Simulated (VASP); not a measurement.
Ir:

```
Ir
1.0
     2.71000    0.00000    0.00000
    -1.35500    2.34693    0.00000
     0.00000    0.00000    4.42543
Ir
2
Direct
  0.33333 0.66667 0.25000
  0.66667 0.33333 0.75000
```

This isn't the form of Ir at room conditions, which is fcc.

| Item | Value |
| --- | --- |
| Program | VASP 6.6.1 |
| Task | relaxation of cell and atoms |
| Functional | PBE |
| Potentials or basis | VASP PAW PBE potentials, release 64 (Ir) |
| Cutoff | 500 eV |
| k mesh | 9 × 9 × 5 |
| Occupations | methfessel-paxton, width 0.1 eV |
| Spin | no spin polarisation |

At the start: pressure 13.4 GPa; volume 14.07 Å³/atom.

Q: How do energy, volume and symmetry change on relaxing?

A: Over 9 steps the energy falls by 21.2 meV/atom and the volume is 14.58 Å³/atom (+3.6 %); space group P6_3/mmc (No. 194, to 0.1 Å) before and after.

Step by step:
```
step  energy change (eV)  largest force (eV/Å)  pressure (GPa)  volume (Å³)
   1              0.0000                0.0000           13.38        28.15
   2              0.4250                0.0000          -32.07        33.21
   3             -0.0417                0.0000           -0.89        29.23
   4             -0.0419                0.0000           -0.19        29.17
   5             -0.0419                0.0000            0.05        29.15
   6             -0.0419                0.0000            0.38        29.13
   7             -0.0424                0.0000            0.22        29.14
   8             -0.0423                0.0000           -0.54        29.20
   9             -0.0424                0.0000            0.02        29.15
```

Final structure:
```xyz
2
Lattice="2.7490 0.0000 0.0000 -1.3745 2.3807 0.0000 0.0000 0.0000 4.4545" Properties=species:S:1:pos:R:3 pbc="T T T"
Ir    0.0000    1.5872    1.1136
Ir    1.3745    0.7936    3.3409
```

Timing: the PBE cell relaxation behind this (2 atoms in its input) needed 74 s of wall time on one MPI rank of Intel Xeon (Emerald Rapids). The command was `mpirun -np 1 vasp_std > vasp.out`. The host was shared, so the time is rough.
